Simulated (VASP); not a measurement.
Crystal: Sc3AlP.

```
CELL_PARAMETERS angstrom
4.57235 0.00000 0.00000
0.00000 4.57235 0.00000
0.00000 0.00000 4.57235
ATOMIC_POSITIONS crystal
Sc 0.50000 0.00000 0.00000
Sc 0.00000 0.50000 0.00000
Sc 0.00000 0.00000 0.50000
Al 0.50000 0.50000 0.50000
P 0.00000 0.00000 0.00000
```

The cell was generated, and may not be a known phase.

```yaml
Program: VASP 6.6.1
Task: relaxation of cell and atoms
Functional: PBE
Potentials_or_basis: VASP PAW PBE potentials, release 64 (Sc_sv, Al, P)
Cutoff: 600 eV
k_mesh: 4 × 4 × 4
Occupations: gaussian, width 0.1 eV
Spin: no spin polarisation
```

At the start: pressure 19.3 GPa; volume 19.12 Å³/atom.

How do energy, volume and symmetry change on relaxing?

Over 3 steps the energy falls by 201.3 meV/atom and the volume is 23.02 Å³/atom (+20.4 %); space group Pm-3m (No. 221, to 0.1 Å) before and after.

The path:
| step | energy change (eV) | largest force (eV/Å) | pressure (GPa) | volume (Å³) |
| --- | --- | --- | --- | --- |
| 1 | 0.0000 | 0.0000 | 19.35 | 95.59 |
| 2 | -0.5886 | 0.0000 | -7.35 | 131.22 |
| 3 | -1.0064 | 0.0000 | -0.08 | 115.11 |

Final structure:
```
CELL_PARAMETERS angstrom
4.86450 0.00000 0.00000
0.00000 4.86450 0.00000
0.00000 0.00000 4.86450
ATOMIC_POSITIONS crystal
Sc 0.50000 0.00000 0.00000
Sc 0.00000 0.50000 0.00000
Sc 0.00000 0.00000 0.50000
Al 0.50000 0.50000 0.50000
P 0.00000 0.00000 0.00000
```

Caveat: the volume moved by over 15 % at a fixed basis, so the end points are rough.

The PBE cell relaxation behind this (5 atoms in its input) took 2 min on one MPI rank of AMD EPYC 7R13 (Zen 3). Launch command: `mpirun -np 1 vasp_std > vasp.out`. The host was shared with other jobs.
